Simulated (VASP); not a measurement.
Set up this calculation in VASP 6.6.1, as the native input.

- Task: single point
- Functional: PBE
- Potentials or basis: VASP PAW PBE potentials, release 64 (Si, C)
- Cutoff: 520 eV
- k mesh: 6 × 6 × 1
- Occupations: gaussian, width 0.1 eV
- Spin: collinear spin
- Starting moments: [0.0, 0.0, 0.0, 0.0, 1.0, 1.0, 1.0, 1.0, 1.0, 1.0] μB
- Dipole correction: no
- Further INCAR settings: ALGO = Normal; EDIFF = 1e-07; NBANDS = 35

The structure of Si2C3 lies in POSCAR:

```
Si2C3
1.0
    2.7256889300      0.0000000000      0.0000000000
   -1.3628444700      2.3605158600      0.0000000000
    0.0000000000      0.0000000000     21.3969796800
Si C
4 6
Direct
    0.3333333300      0.6666666700      0.0500000000
    0.3333333300      0.6666666700      0.2500000000
    0.6666666700      0.3333333300      0.9500000000
    0.6666666700      0.3333333300      0.7500000000
    0.3333333300      0.6666666700      0.8500000000
    0.3333333300      0.6666666700      0.4500000000
    0.3333333300      0.6666666700      0.6500000000
    0.6666666700      0.3333333300      0.1500000000
    0.6666666700      0.3333333300      0.3500000000
    0.6666666700      0.3333333300      0.5500000000
```

The input as run:

INCAR

```
SYSTEM = Si2C3
ALGO = Normal ; EDIFF = 1E-7
ENCUT = 520 ; GGA = PE
ISIF = 2 ; ISMEAR = 0
ISPIN = 2 ; LASPH = .TRUE.
LCHARG = .TRUE. ; LELF = .TRUE.
LORBIT = 11 ; LREAL = .FALSE.
LVHAR = .TRUE. ; LWAVE = .FALSE.
MAGMOM = 0 0 0 0 1 1 1 1 1 1 ; NBANDS = 35
NELM = 150 ; PREC = Accurate
SIGMA = 0.1
```

KPOINTS

```
k-points
0
G
  6 6 1
  0 0 0
```

Potentials or basis: VASP PAW PBE potentials, release 64 (Si, C).

Launch:

```bash
$ cat potpaw_PBE.64/Si/POTCAR potpaw_PBE.64/C/POTCAR > POTCAR
$ mpirun -np 1 vasp_std > vasp.out
```

Results of the run:

- Pressure: -21.0 GPa
- Largest force: 2.145 eV/Å
- Band gap on the k mesh: zero (filled and empty bands overlap)
- Net moment: 0.00 μB per cell
- Valence electrons inside the program's atomic spheres: Si 1.50, 1.45 (each value once); C 2.02, 1.93, 1.98 (each value once)

Caveat: the k points lie up to 0.44 Å⁻¹ apart, too coarse for converged energies and pressures of a metal; forces of over 1 eV/Å act on the atoms, so gaps and moduli don't describe the material at rest.

Wall time 2.1 min on 1 thread of Intel(R) Xeon(R) Platinum 8488C (Sapphire Rapids) (shared host), peak memory 0.29 GiB.
